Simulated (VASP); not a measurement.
# InAs (F-43m) in VASP: notebook

InAs is run at these levels: r2SCAN, PBE; tasks: single point.

All numbers are computed with VASP 6.6.1; they aren't measurements. Logs are shortened: lines on timing, memory, paths and dates and some standing lists are left out, and cuts for length are marked.

## 1. The cell of the first run

Symmetry: F-43m, No. 216, cubic system. Conventional cell: a = 6.109 Å, b = 6.109 Å, c = 6.109 Å, α = 90.00°, β = 90.00°, γ = 90.00°. Within 3.5 Å of In (site symmetry -43m) lie 4 As at 2.65 Å. As (site symmetry -43m) has 4 In at 2.65 Å within 3.5 Å.

## 2. Single point, r2SCAN

POSCAR reads:

```
InAs
1.0
    0.0000000000      3.0545904669      3.0545904669
    3.0545904669      0.0000000000      3.0545904669
    3.0545904669      3.0545904669      0.0000000000
In As
1 1
Direct
    0.0000000000      0.0000000000      0.0000000000
    0.2500000000      0.2500000000      0.2500000000
```

INCAR.step1 reads:

```
SYSTEM = InAs
PREC = Accurate
ENCUT = 550
ISMEAR = -1
SIGMA = 0.02
LREAL = .FALSE.
LASPH = .TRUE.
NELM = 120
NBANDS = 16
GGA = PE
ALGO = Normal
EDIFF = 1E-5
LWAVE = .TRUE.
LCHARG = .FALSE.
GGA_COMPAT = .FALSE.
```

INCAR.step2 reads:

```
SYSTEM = InAs
PREC = Accurate
ENCUT = 550
EDIFF = 1E-6
ISMEAR = -1
SIGMA = 0.02
LREAL = .FALSE.
LASPH = .TRUE.
NELM = 120
ALGO = Normal
ISIF = 2
LWAVE = .FALSE.
LCHARG = .FALSE.
METAGGA = R2SCAN
LMIXTAU = .TRUE.
NBANDS = 16
ISTART = 1
GGA_COMPAT = .FALSE.
```

KPOINTS reads:

```
regular mesh
0
G
  4 4 4
  0 0 0
```

Potentials or basis: VASP PAW PBE potentials, release 64 (In_d, As).

On the command line:

```sh
$ cat potpaw_PBE.64/In_d/POTCAR potpaw_PBE.64/As/POTCAR > POTCAR
$ cp INCAR.step1 INCAR
$ mpirun -np 1 vasp_std > vasp.out
$ cp INCAR.step2 INCAR
$ mpirun -np 1 vasp_std > vasp.out
```

OUTCAR:

```text
SYSTEM = InAs
   PREC = Accurate
   ENCUT = 550
   EDIFF = 1E-6
   ISMEAR = -1
   LREAL = .FALSE.
   LASPH = .TRUE.
   NELM = 120
   ISIF = 2
   METAGGA = R2SCAN
   ISTART = 1

 ion  position               nearest neighbor table
   1  0.000  0.000  0.000-   2 2.65   2 2.65   2 2.65   2 2.65
   2  0.250  0.250  0.250-   1 2.65   1 2.65   1 2.65   1 2.65

  LATTYP: Found a face centered cubic cell.
 ALAT       =     6.1091809338

  Lattice vectors:

 A1 = (   0.0000000000,   3.0545904669,   3.0545904669)
 A2 = (   3.0545904669,   0.0000000000,   3.0545904669)
 A3 = (   3.0545904669,   3.0545904669,   0.0000000000)

Analysis of symmetry for initial positions (statically):
=====================================================================
 Subroutine PRICEL returns:
 Original cell was already a primitive cell.

 Routine SETGRP: Setting up the symmetry group for a
 face centered cubic supercell.

 Subroutine GETGRP returns: Found 24 space group operations
 (whereof 24 operations were pure point group operations)
 out of a pool of 48 trial point group operations.

The static configuration has the point symmetry T_d .

Analysis of symmetry for dynamics (positions and initial velocities):
=====================================================================
 Subroutine PRICEL returns:
 Original cell was already a primitive cell.

 Routine SETGRP: Setting up the symmetry group for a
 face centered cubic supercell.

 Subroutine GETGRP returns: Found 24 space group operations
 (whereof 24 operations were pure point group operations)
 out of a pool of 48 trial point group operations.

The dynamic configuration has the point symmetry T_d .

 Subroutine INISYM returns: Found 24 space group operations
 (whereof 24 operations are pure point group operations),
 and found     1 'primitive' translations

----------------------------------------------------------------------------------------

                                     Primitive cell

  volume of cell :      57.0019

  direct lattice vectors                    reciprocal lattice vectors
     0.000000000  3.054590467  3.054590467    -0.163688064  0.163688064  0.163688064
     3.054590467  0.000000000  3.054590467     0.163688064 -0.163688064  0.163688064
     3.054590467  3.054590467  0.000000000     0.163688064  0.163688064 -0.163688064

  length of vectors
     4.319843266  4.319843266  4.319843266     0.283516044  0.283516044  0.283516044

  position of ions in fractional coordinates (direct lattice)
     0.000000000  0.000000000  0.000000000
     0.250000000  0.250000000  0.250000000
[... 60 lines left out ...]
   EDIFF  = 0.1E-05   stopping-criterion for ELM
   LREAL  =      F    real-space projection
   EDIFFG = 0.1E-04   stopping-criterion for IOM
   NSW    =      0    number of steps for IOM
   IBRION =     -1    ionic relax: 0-MD 1-quasi-New 2-CG
   NFREE  =      0    steps in history (QN), initial steepest desc. (CG)
   ISIF   =      2    stress and relaxation
   ISYM   =      2    0-nonsym 1-usesym 2-fastsym
   POTIM  = 0.5000    time-step for ionic-motion
   TEBEG  =    0.0;   TEEND  =   0.0 temperature during run
   PSTRESS=    0.0 pullay stress
   NELECT =      18.0000    total number of electrons
   NUPDOWN=      -1.0000    fix difference up-down
   EMIN   =  10.00;   EMAX   =-10.00  energy-range for DOS
   EFERMI =   0.00;   METHOD = LEGACY
   ISMEAR =    -1;   SIGMA  =   0.02  broadening in eV -4-tet -1-fermi 0-gaus
   EFERMI_NEDOS =   21; number of points for ismear=-14 and -15
   IALGO  =     38    algorithm
   IMIX   =      4    mixing-type and parameters
     AMIX     =   0.40;   BMIX     =  1.00
     AMIX_MAG =   1.60;   BMIX_MAG =  1.00
  volume/ion in A,a.u.               =      28.50       192.33
  Fermi-wavevector in a.u.,A,eV,Ry     =   1.114815  2.106694 16.909480  1.242812
  Thomas-Fermi vector in A             =   2.251413
   LORBIT       =      0    0 simple, 1 ext, 2 COOP (PROOUT), +10 PAW based schemes
   METAGGA = R2SCAN    functional components
   LHFCALC =     F    Hartree Fock is set to
   AEXX    =    0.0000 exact exchange contribution
   IVDW    =     0    specifies the selected vdW correction
   LEPSILON=     F    determine dielectric tensor
   LRPA    =     F    only Hartree local field effects (RPA)
 non-spin polarized calculation
  energy-cutoff  :      550.00
  volume of cell :       57.00
 maximum number of plane-waves:      1700
 NGX is ok and might be reduce to    36

 number of electron      18.0000002 magnetization

 Free energy of the ion-electron system (eV)
  ---------------------------------------------------
  ext. energy  EPLUGINS =         0.00000000
  ---------------------------------------------------
  free energy    TOTEN  =       -37.93544234 eV

  energy without entropy =      -37.93452875  energy(sigma->0) =      -37.93498555

 E-fermi :   4.0532     XC(G=0):  -9.5006

 val. band max:        4.0062563998   @ k =   0.0000   0.0000   0.0000
 cond. band min:       4.0740316669   @ k =   0.0000   0.0000   0.0000
 fundamental gap:      0.0677752671
 Fermi energy:         4.0532474005

 k-point     1 :       0.0000    0.0000    0.0000
  band No.  band energies     occupation
      1     -10.8351      2.00000
      2     -10.8351      2.00000
      3     -10.8351      2.00000
      4     -10.7022      2.00000
      5     -10.7022      2.00000
      6      -8.0904      2.00000
[... 129 lines left out ...]
      3     -10.7615      2.00000
      4     -10.7175      2.00000
      5     -10.6934      2.00000
      6      -6.0560      2.00000
[... 8 lines left out ...]
     15      16.0880      0.00000
     16      16.3119      0.00000

------------------------ aborting loop because EDIFF is reached ----------------------------------------

  FORCE on cell =-STRESS in cart. coord.  units (eV):
  Direction    XX          YY          ZZ          XY          YZ          ZX
  --------------------------------------------------------------------------------------
  -------------------------------------------------------------------------------------
  Total        0.0789827      0.0789827      0.0789827      0.0000000      0.0000000     -0.0000000
  in kB        2.2200018      2.2200018      2.2200018      0.0000000      0.0000000     -0.0000000
  external PRESSURE =       2.2200018 kB  Pullay stress =       0.0000000 kB

 VOLUME and BASIS-vectors are now :
 -----------------------------------------------------------------------------
  energy-cutoff  :      550.00
  volume of cell :       57.00
      direct lattice vectors                 reciprocal lattice vectors
     0.000000000  3.054590467  3.054590467    -0.163688064  0.163688064  0.163688064
     3.054590467  0.000000000  3.054590467     0.163688064 -0.163688064  0.163688064
     3.054590467  3.054590467  0.000000000     0.163688064  0.163688064 -0.163688064

 POSITION                                       TOTAL-FORCE (eV/Angst)
 -----------------------------------------------------------------------------------
      0.00000      0.00000      0.00000        -0.000000     -0.000000     -0.000000
      1.52730      1.52730      1.52730         0.000000      0.000000      0.000000
 -----------------------------------------------------------------------------------
    total drift:                                0.000000      0.000000     -0.000000

  FREE ENERGIE OF THE ION-ELECTRON SYSTEM (eV)
  ---------------------------------------------------
  free  energy   TOTEN  =       -37.9354423437 eV

  energy  without entropy=      -37.9345287514  energy(sigma->0) =      -37.93498555
```

OSZICAR.step1:

```text
N       E                     dE             d eps       ncg     rms          rms(c)
DAV:   1     0.115336183739E+03    0.11534E+03   -0.87881E+03   256   0.131E+03
DAV:   2    -0.378616399510E+00   -0.11571E+03   -0.11104E+03   288   0.297E+02
DAV:   3    -0.763744026186E+01   -0.72588E+01   -0.72337E+01   312   0.739E+01
DAV:   4    -0.785093544947E+01   -0.21350E+00   -0.21288E+00   344   0.144E+01
DAV:   5    -0.786284410917E+01   -0.11909E-01   -0.11909E-01   360   0.261E+00    0.438E+00
DAV:   6    -0.759607471863E+01    0.26677E+00   -0.39938E-01   400   0.103E+01    0.243E+00
DAV:   7    -0.757072751337E+01    0.25347E-01   -0.12235E-01   376   0.291E+00    0.724E-01
DAV:   8    -0.757248855652E+01   -0.17610E-02   -0.13747E-02   320   0.130E+00    0.188E-01
DAV:   9    -0.757329064106E+01   -0.80208E-03   -0.11032E-03   288   0.273E-01    0.108E-01
DAV:  10    -0.757347956393E+01   -0.18892E-03   -0.20293E-04   336   0.195E-01    0.620E-02
DAV:  11    -0.757353791584E+01   -0.58352E-04   -0.13428E-04   280   0.113E-01    0.424E-02
DAV:  12    -0.757353913609E+01   -0.12202E-05   -0.59083E-06   264   0.243E-02
   1 F= -.75735391E+01 E0= -.75729424E+01  d E =-.119346E-02
```

It took 58 s on 1 thread of Intel Xeon (Emerald Rapids), shared host; peak memory 0.22 GiB.

Results:

```yaml
Free_energy: -37.9354 eV
Pressure: 0.2 GPa
Band_gap_on_the_k_mesh: 0.07 eV
```

Levels at points of the mesh, in eV from the valence-band top:
| k point | band 7 | band 8 | band 9 | band 10 | band 11 | band 12 |
| --- | --- | --- | --- | --- | --- | --- |
| (0.00, 0.00, 0.00) | 0.00 | 0.00 | 0.00 | 0.07 | 4.23 | 4.23 |
| (0.50, 0.00, 0.00) | -5.74 | -0.98 | -0.98 | 1.23 | 5.00 | 5.00 |
| (0.50, 0.50, 0.00) | -5.82 | -2.30 | -2.30 | 1.84 | 2.32 | 9.62 |

Caveat: the k points lie up to 0.45 Å⁻¹ apart; semilocal functionals underestimate gaps, and a narrow one can read as zero; the PAW data sets were made with another functional, which shifts forces and pressure a little; spin-orbit coupling is left out, which moves the levels of the heavy elements.

## 3. Single point, PBE, non-collinear spin, zero start, spin-orbit coupling

INCAR reads:

```
ALGO = Normal
EDIFF = 1E-6
ENCUT = 500
GGA = PE
GGA_COMPAT = F
ISIF = 2
ISMEAR = -1
LASPH = T
LCHARG = F
LORBIT = 11
LORBMOM = T
LREAL = F
LSORBIT = T
LWAVE = F
MAGMOM = 0 0 0 0 0 0
NBANDS = 30
NELM = 200
PREC = Accurate
SIGMA = 0.02
```

KPOINTS reads:

```
k-points
0
Gamma
  4 4 4
```

POSCAR is that of step 2.

Potentials or basis: VASP PAW PBE potentials, release 64 (In_d, As).

On the command line:

```sh
$ cat potpaw_PBE.64/In_d/POTCAR potpaw_PBE.64/As/POTCAR > POTCAR
$ mpirun -np 1 vasp_ncl > vasp.out
```

OUTCAR:

```text
EDIFF = 1E-6
   ENCUT = 500
   GGA = PE
   ISIF = 2
   ISMEAR = -1
   LASPH = T
   LORBIT = 11
   LREAL = F
   LSORBIT = T
   NELM = 200
   PREC = Accurate

 ion  position               nearest neighbor table
   1  0.000  0.000  0.000-   2 2.65   2 2.65   2 2.65   2 2.65
   2  0.250  0.250  0.250-   1 2.65   1 2.65   1 2.65   1 2.65

  LATTYP: Found a face centered cubic cell.
 ALAT       =     6.1091809338

  Lattice vectors:

 A1 = (   0.0000000000,   3.0545904669,   3.0545904669)
 A2 = (   3.0545904669,   0.0000000000,   3.0545904669)
 A3 = (   3.0545904669,   3.0545904669,   0.0000000000)

Analysis of symmetry for initial positions (statically):
=====================================================================
 Subroutine PRICEL returns:
 Original cell was already a primitive cell.

 Routine SETGRP: Setting up the symmetry group for a
 face centered cubic supercell.

 Subroutine GETGRP returns: Found 24 space group operations
[... 576 lines left out ...]
     0.0000000     0.0000000     0.0000000     0.0000000     0.0000000     0.0000000     0.0000000
     0.0000000     0.0000000     0.0000000     0.0000000     0.0000000     0.0000000     0.0000000
     0.0000000     0.0000000     0.0000000     0.0000000     0.0000000     0.0000000     0.0000000
     0.0000000     0.0000000     0.0000000     0.0000000     0.0000000     0.0000000     0.0000000
     0.0000000     0.0000000     0.0000000     0.0000000     0.0000000     0.0000000     0.0000000
     0.0000000     0.0000000     0.0000000     0.0000000     0.0000000     0.0000000     0.0000000
     0.0000000     0.0000000     0.0000000     0.0000000     0.0000000     0.0000000     0.0000000

 Ion:    2  E_soc:     -0.0280351
 l=   1
     0.0000000    -0.0046712    -0.0046712
    -0.0046712     0.0000000    -0.0046712
    -0.0046712    -0.0046712     0.0000000
 l=   2
     0.0000000    -0.0000007     0.0000000    -0.0000007    -0.0000006
    -0.0000007     0.0000000    -0.0000005    -0.0000007    -0.0000002
     0.0000000    -0.0000005     0.0000000    -0.0000005     0.0000000
    -0.0000007    -0.0000007    -0.0000005     0.0000000    -0.0000002
    -0.0000006    -0.0000002     0.0000000    -0.0000002     0.0000000
 l=   3
     0.0000000     0.0000000     0.0000000     0.0000000     0.0000000     0.0000000     0.0000000
     0.0000000     0.0000000     0.0000000     0.0000000     0.0000000     0.0000000     0.0000000
     0.0000000     0.0000000     0.0000000     0.0000000     0.0000000     0.0000000     0.0000000
     0.0000000     0.0000000     0.0000000     0.0000000     0.0000000     0.0000000     0.0000000
     0.0000000     0.0000000     0.0000000     0.0000000     0.0000000     0.0000000     0.0000000
     0.0000000     0.0000000     0.0000000     0.0000000     0.0000000     0.0000000     0.0000000
     0.0000000     0.0000000     0.0000000     0.0000000     0.0000000     0.0000000     0.0000000

 total charge

# of ion       s       p       d       tot
------------------------------------------
    1        0.842   0.710   9.886  11.437
    2        1.217   1.567   0.020   2.804
--------------------------------------------------
tot          2.059   2.277   9.905  14.241

 magnetization (x)

# of ion       s       p       d       tot
------------------------------------------
    1        0.000   0.000  -0.000   0.000
    2        0.000  -0.000   0.000  -0.000
--------------------------------------------------
tot          0.000  -0.000  -0.000  -0.000

 magnetization (y)

# of ion       s       p       d       tot
------------------------------------------
    1        0.000   0.000  -0.000   0.000
    2       -0.000  -0.000  -0.000  -0.000
--------------------------------------------------
tot         -0.000   0.000  -0.000  -0.000

 magnetization (z)

# of ion       s       p       d       tot
------------------------------------------
    1       -0.000  -0.000  -0.000  -0.000
    2       -0.000  -0.000   0.000  -0.000
--------------------------------------------------
tot         -0.000  -0.000  -0.000  -0.000
```

Run time: 40 s. Hardware: 1 thread of Intel Xeon 8481C, shared host; peak memory 0.31 GiB.

What came out:

```
Free energy                                           : -7.6251 eV
Pressure                                              : 2.6 GPa
Net moment                                            : 0.00 μB per cell
Valence electrons inside the program's atomic spheres : In 11.44; As 2.80
```

Moments on the atoms (μB; x, y, z):
```
In  0.00 0.00 0.00
As  0.00 0.00 0.00
```

Caveat: the k points lie up to 0.45 Å⁻¹ apart.
